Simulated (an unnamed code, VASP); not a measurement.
## Two plane-wave programs on TaN

```xyz
2
Lattice="-0.1320 2.1441 2.1441 2.1441 -0.1320 2.1441 2.1441 2.1441 -0.1320" Properties=species:S:1:pos:R:3 pbc="T T T"
Ta    2.0781    2.0781    2.0781
N     0.0000    0.0000    0.0000
```

Alike in both runs: task single point; functional PBE; k mesh 20 × 20 × 20; occupations gaussian, width 0.15 eV; no spin polarisation.

|  | VASP | unnamed code |
| --- | --- | --- |
| version | VASP 6.6.1 | unnamed code |
| potentials or method | VASP PAW PBE potentials, release 64 (Ta_sv_GW, N) | scalar-relativistic, plane waves, PAW |
| plane-wave cutoff (eV) | 700 | 520 |
| valence electrons in the cell | 18 | 18 |

```tsv
	VASP	unnamed code	unnamed code less VASP
gap on the k mesh at the Fermi level (eV)	none	none	-
pressure (GPa)	0.5	0.4	-0.12
traceless stress, the component that is largest in VASP (GPa)	4.39	4.43	+0.039
```

A gap of «none» marks a metal or a gap that the smearing closes.

Spin-orbit coupling is off throughout.

Run times:

- unnamed code: 42 s of wall time on 1 thread of an Arm Neoverse N1, started by `dft run input.yaml --threads 1 --pin off --max-ram 2048MiB --backend cpu --events-out ev --progress --plain --runs-dir out`.

Each run was timed once on a shared host, so it is rough. A run may also have computed things that aren't shown. The unnamed code was a development build. These times show the scale of the cost.
